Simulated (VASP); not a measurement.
# Al2O3 (R3m) in VASP: notebook

Al2O3 is run at these levels: LDA; tasks: single point.

All numbers are computed with VASP 6.6.1; they aren't measurements. Logs are shortened: lines on timing, memory, paths and dates and some standing lists are left out, and cuts for length are marked.

### 1 The cell of the first run

Symmetry: R3m, No. 160, trigonal system. The conventional cell has a = 3.102 Å, b = 3.102 Å, c = 17.300 Å, α = 90.00°, β = 90.00°, γ = 120.00°. Within 2.7 Å of Al (site symmetry 3m) lie 6 O at 2.01 to 2.03 Å. Within 2.4 Å of Al (site symmetry 3m) lie 5 O at 1.79 to 1.96 Å. Within 2.4 Å of O (site symmetry 3m) lie 3 Al at 1.79 Å. O (site symmetry 3m) has 4 Al at 1.92 to 2.03 Å and 6 O at 2.60 to 2.65 Å within 2.7 Å. Within 2.7 Å of O (site symmetry 3m) lie 4 Al at 1.96 to 2.01 Å and 6 O at 2.60 to 2.63 Å.

### 2 Single point, LDA

Contents of INCAR:

```
SYSTEM = Al2O3
PREC = Accurate
ENCUT = 600
EDIFF = 1E-6
ISMEAR = 0
SIGMA = 0.02
LREAL = .FALSE.
LASPH = .TRUE.
NELM = 120
ALGO = Normal
ISIF = 2
LWAVE = .FALSE.
LCHARG = .FALSE.
GGA = CA
NBANDS = 20
GGA_COMPAT = .FALSE.
```

Contents of KPOINTS:

```
Automatic mesh
0
G
  8 8 8
  0 0 0
```

Contents of POSCAR:

```
Al2O3
1.0
    1.5508711000      0.8953957333      5.7667140000
   -1.5508711000      0.8953957333      5.7667140000
    0.0000000000     -1.7907925000      5.7667140000
Al O
2 3
Direct
    0.8070610000      0.8070610000      0.8070610000
    0.3067400000      0.3067400000      0.3067400000
    0.9718270000      0.9718270000      0.9718270000
    0.4178760000      0.4178760000      0.4178760000
    0.1934950000      0.1934950000      0.1934950000
```

Potentials or basis: VASP PAW LDA potentials, release 64 (Al, O).

Launch:

```bash
$ cat potpaw_LDA.64/Al/POTCAR potpaw_LDA.64/O/POTCAR > POTCAR
$ mpirun -np 1 vasp_std > vasp.out
```

OUTCAR:

```text
SYSTEM = Al2O3
   PREC = Accurate
   ENCUT = 600
   EDIFF = 1E-6
   ISMEAR = 0
   LREAL = .FALSE.
   LASPH = .TRUE.
   NELM = 120
   ISIF = 2
   GGA = CA

 ion  position               nearest neighbor table
   1  0.807  0.807  0.807-   5 2.01   5 2.01   5 2.01   4 2.03   4 2.03   4 2.03
   2  0.307  0.307  0.307-   3 1.79   3 1.79   3 1.79   4 1.92   5 1.96
   3  0.972  0.972  0.972-   2 1.79   2 1.79   2 1.79
   4  0.418  0.418  0.418-   2 1.92   1 2.03   1 2.03   1 2.03
   5  0.193  0.193  0.193-   2 1.96   1 2.01   1 2.01   1 2.01

  LATTYP: Found a trigonal (rhomboedric) cell.
 ALAT       =     6.0383710590
 COS(alpha) =     0.8680704876

  Lattice vectors:

 A1 = (   1.5508711000,   0.8953957333,   5.7667140000)
 A2 = (  -1.5508711000,   0.8953957333,   5.7667140000)
 A3 = (   0.0000000000,  -1.7907925000,   5.7667140000)

Analysis of symmetry for initial positions (statically):
=====================================================================
 Subroutine PRICEL returns:
 Original cell was already a primitive cell.

 Routine SETGRP: Setting up the symmetry group for a
 trigonal (rhombohedral) supercell.

 Subroutine GETGRP returns: Found  6 space group operations
 (whereof  6 operations were pure point group operations)
 out of a pool of 12 trial point group operations.

The static configuration has the point symmetry C_3v.

Analysis of symmetry for dynamics (positions and initial velocities):
=====================================================================
 Subroutine PRICEL returns:
 Original cell was already a primitive cell.

 Routine SETGRP: Setting up the symmetry group for a
 trigonal (rhombohedral) supercell.

 Subroutine GETGRP returns: Found  6 space group operations
 (whereof  6 operations were pure point group operations)
 out of a pool of 12 trial point group operations.

The dynamic configuration has the point symmetry C_3v.

 Subroutine INISYM returns: Found  6 space group operations
 (whereof  6 operations are pure point group operations),
 and found     1 'primitive' translations

----------------------------------------------------------------------------------------

                                     Primitive cell

  volume of cell :      48.0475

  direct lattice vectors                    reciprocal lattice vectors
     1.550871100  0.895395733  5.766714000     0.322399457  0.186137365  0.057803005
    -1.550871100  0.895395733  5.766714000    -0.322399457  0.186137365  0.057803005
     0.000000000 -1.790792500  5.766714000     0.000000000 -0.372274730  0.057802972

  length of vectors
     6.038371059  6.038371059  6.038371315     0.376735605  0.376735605  0.376735528

  position of ions in fractional coordinates (direct lattice)
     0.807061000  0.807061000  0.807061000
     0.306740000  0.306740000  0.306740000
     0.971827000  0.971827000  0.971827000
     0.417876000  0.417876000  0.417876000
     0.193495000  0.193495000  0.193495000

  ion indices of the primitive-cell ions
   primitive index   ion index
                 1           1
                 2           2
                 3           3
                 4           4
                 5           5

----------------------------------------------------------------------------------------

 KPOINTS: Automatic mesh

Automatic generation of k-mesh.
 Grid dimensions read from file:
 generate k-points for:    8    8    8

 Generating k-lattice:

  Cartesian coordinates                     Fractional coordinates (reciprocal lattice)
     0.040299932  0.023267171  0.007225376     0.125000000  0.000000000  0.000000000
    -0.040299932  0.023267171  0.007225376     0.000000000  0.125000000  0.000000000
     0.000000000 -0.046534341  0.007225371     0.000000000  0.000000000  0.125000000

  Length of vectors
     0.047091951  0.047091951  0.047091941

  Shift w.r.t. Gamma in fractional coordinates (k-lattice)
     0.000000000  0.000000000  0.000000000

 Subroutine IBZKPT returns following result:
 ===========================================

 Found     65 irreducible k-points:

 Following reciprocal coordinates:
            Coordinates               Weight
  0.000000  0.000000  0.000000      1.000000
  0.125000 -0.000000  0.000000      6.000000
  0.250000 -0.000000  0.000000      6.000000
  0.375000  0.000000  0.000000      6.000000
  0.500000 -0.000000  0.000000      3.000000
  0.125000  0.125000  0.000000      6.000000
[... 16 lines left out ...]
  0.250000  0.125000  0.125000      6.000000
  0.375000  0.125000  0.125000      6.000000
 [... further k-points ...]
   k-points           NKPTS =     65   k-points in BZ     NKDIM =     65   number of bands    NBANDS=     20
   number of dos      NEDOS =    301   number of ions     NIONS =      5
   total plane-waves  NPLWV = 110592
   dimension x,y,z NGX =    48 NGY =   48 NGZ =   48
   dimension x,y,z NGXF=    96 NGYF=   96 NGZF=   96
   ions per type =               2   3
   NGX,Y,Z   is equivalent  to a cutoff of  13.22, 13.22, 13.22 a.u.
   NGXF,Y,Z  is equivalent  to a cutoff of  26.43, 26.43, 26.43 a.u.
 SYSTEM =  Al2O3
   PREC   = accura    normal or accurate (medium, high low for compatibility)
   ISTART =      0    job   : 0-new  1-cont  2-samecut
   ICHARG =      2    charge: 1-file 2-atom 10-const
   ISPIN  =      1    spin polarized calculation?
   LNONCOLLINEAR =      F non collinear calculations
   LSORBIT =      F    spin-orbit coupling
   LASPH  =      T    aspherical Exc in radial PAW
   ENCUT  =  600.0 eV  44.10 Ry    6.64 a.u.  12.06 12.06 12.06*2*pi/ulx,y,z
   NELM   =    120;   NELMIN=  2; NELMDL= -5     # of ELM steps
   EDIFF  = 0.1E-05   stopping-criterion for ELM
   LREAL  =      F    real-space projection
   EDIFFG = 0.1E-04   stopping-criterion for IOM
   NSW    =      0    number of steps for IOM
   IBRION =     -1    ionic relax: 0-MD 1-quasi-New 2-CG
   NFREE  =      0    steps in history (QN), initial steepest desc. (CG)
   ISIF   =      2    stress and relaxation
   ISYM   =      2    0-nonsym 1-usesym 2-fastsym
   POTIM  = 0.5000    time-step for ionic-motion
   TEBEG  =    0.0;   TEEND  =   0.0 temperature during run
   PSTRESS=    0.0 pullay stress
   NELECT =      24.0000    total number of electrons
   NUPDOWN=      -1.0000    fix difference up-down
   EMIN   =  10.00;   EMAX   =-10.00  energy-range for DOS
   EFERMI =   0.00;   METHOD = LEGACY
   ISMEAR =     0;   SIGMA  =   0.02  broadening in eV -4-tet -1-fermi 0-gaus
   EFERMI_NEDOS =   21; number of points for ismear=-14 and -15
   IALGO  =     38    algorithm
   IMIX   =      4    mixing-type and parameters
     AMIX     =   0.40;   BMIX     =  1.00
     AMIX_MAG =   1.60;   BMIX_MAG =  1.00
  volume/ion in A,a.u.               =       9.61        64.85
  Fermi-wavevector in a.u.,A,eV,Ry     =   1.298938  2.454637 22.956290  1.687240
  Thomas-Fermi vector in A             =   2.430234
   LORBIT       =      0    0 simple, 1 ext, 2 COOP (PROOUT), +10 PAW based schemes
   GGA     = CA    functional components
   LHFCALC =     F    Hartree Fock is set to
   AEXX    =    0.0000 exact exchange contribution
   IVDW    =     0    specifies the selected vdW correction
   LEPSILON=     F    determine dielectric tensor
   LRPA    =     F    only Hartree local field effects (RPA)
 non-spin polarized calculation
 Gauss-broadening in eV      SIGMA  =   0.02
  energy-cutoff  :      600.00
  volume of cell :       48.05
 maximum number of plane-waves:      1620
   NGX = 25   NGY = 25   NGZ = 25

 number of electron      24.0000000 magnetization

 Free energy of the ion-electron system (eV)
  ---------------------------------------------------
  ext. energy  EPLUGINS =         0.00000000
  ---------------------------------------------------
  free energy    TOTEN  =       -40.74616379 eV

  energy without entropy =      -40.74616379  energy(sigma->0) =      -40.74616379

 E-fermi :   5.4964     XC(G=0): -11.5277

 val. band max:        5.3336790613   @ k =   0.0000   0.0000   0.0000
 cond. band min:       8.8726777460   @ k =   0.0000   0.0000   0.0000
 fundamental gap:      3.5389986847
 Fermi energy:         5.4964266450

 k-point     1 :       0.0000    0.0000    0.0000
  band No.  band energies     occupation
      1     -13.7151      2.00000
      2     -12.0297      2.00000
      3     -11.0996      2.00000
      4       0.4472      2.00000
      5       1.2262      2.00000
      6       1.7937      2.00000
[... 12 lines left out ...]
     19      18.1314      0.00000
     20      18.6477      0.00000

 k-point     2 :       0.1250   -0.0000    0.0000
  band No.  band energies     occupation
      1     -13.5632      2.00000
      2     -11.9642      2.00000
      3     -11.0464      2.00000
      4       0.0891      2.00000
      5       1.0469      2.00000
      6       1.6897      2.00000
[... 12 lines left out ...]
     19      18.5133      0.00000
     20      18.6167      0.00000

 k-point     3 :       0.2500   -0.0000    0.0000
  band No.  band energies     occupation
      1     -13.1538      2.00000
      2     -11.7924      2.00000
      3     -10.9514      2.00000
      4      -0.6742      2.00000
      5       0.5134      2.00000
      6       1.4024      2.00000
[... 12 lines left out ...]
     19      18.4533      0.00000
     20      18.8585      0.00000

 k-point     4 :       0.3750    0.0000    0.0000
  band No.  band energies     occupation
      1     -12.6510      2.00000
      2     -11.5844      2.00000
      3     -10.9525      2.00000
      4      -1.4019      2.00000
      5      -0.0411      2.00000
      6       0.7584      2.00000
[... 429 lines left out ...]
 k-point    23 :       0.2500    0.1250    0.1250
  band No.  band energies     occupation
      1     -13.5133      2.00000
      2     -12.1348      2.00000
      3     -10.9165      2.00000
      4       0.0138      2.00000
      5       1.1047      2.00000
      6       1.6895      2.00000
[... 12 lines left out ...]
     19      18.4613      0.00000
     20      18.6403      0.00000

 k-point    24 :       0.3750    0.1250    0.1250
  band No.  band energies     occupation
      1     -13.0997      2.00000
      2     -11.9453      2.00000
      3     -10.8523      2.00000
      4      -0.5561      2.00000
      5       0.5884      2.00000
      6       1.3216      2.00000
[... 12 lines left out ...]
     19      18.5576      0.00000
     20      19.2448      0.00000

 [... further k-points ...]

------------------------ aborting loop because EDIFF is reached ----------------------------------------

  FORCE on cell =-STRESS in cart. coord.  units (eV):
  Direction    XX          YY          ZZ          XY          YZ          ZX
  --------------------------------------------------------------------------------------
  -------------------------------------------------------------------------------------
  Total       -6.1548659     -6.1548691     -2.9647509      0.0000000      0.0000002      0.0000000
  in kB     -205.2384023   -205.2385081    -98.8617362      0.0000000      0.0000059      0.0000000
  external PRESSURE =    -169.7795489 kB  Pullay stress =       0.0000000 kB

 VOLUME and BASIS-vectors are now :
 -----------------------------------------------------------------------------
  energy-cutoff  :      600.00
  volume of cell :       48.05
      direct lattice vectors                 reciprocal lattice vectors
     1.550871100  0.895395733  5.766714000     0.322399457  0.186137365  0.057803005
    -1.550871100  0.895395733  5.766714000    -0.322399457  0.186137365  0.057803005
     0.000000000 -1.790792500  5.766714000     0.000000000 -0.372274730  0.057802972

 POSITION                                       TOTAL-FORCE (eV/Angst)
 -----------------------------------------------------------------------------------
      0.00000     -0.00000     13.96227         0.000000     -0.000000      0.118851
      0.00000     -0.00000      5.30665         0.000000      0.000000     -0.064336
      0.00000     -0.00000     16.81275         0.000000      0.000000     -0.013019
      0.00000     -0.00000      7.22931         0.000000     -0.000000      0.202578
      0.00000     -0.00000      3.34749         0.000000      0.000000     -0.244074
 -----------------------------------------------------------------------------------
    total drift:                               -0.000000      0.000027      0.000362

  FREE ENERGIE OF THE ION-ELECTRON SYSTEM (eV)
  ---------------------------------------------------
  free  energy   TOTEN  =       -40.7461637883 eV

  energy  without entropy=      -40.7461637883  energy(sigma->0) =      -40.74616379
```

Run time: 3.3 min. Hardware: 1 thread of Intel Xeon 8481C, shared host; peak memory 0.27 GiB.

What came out:

| Property | Result |
| --- | --- |
| Free energy | -40.7462 eV |
| Pressure | -17.0 GPa |
| Largest force | 0.244 eV/Å |
| Band gap on the k mesh | 3.54 eV |

Forces on the atoms (eV/Å):
```
Al   0.000  0.000  0.119
Al   0.000  0.000 -0.064
O    0.000  0.000 -0.013
O    0.000  0.000  0.203
O    0.000  0.000 -0.244
```

Caveat: the stress differs along the axes, from -21 to -10 GPa.

[end of part 1 of 3]
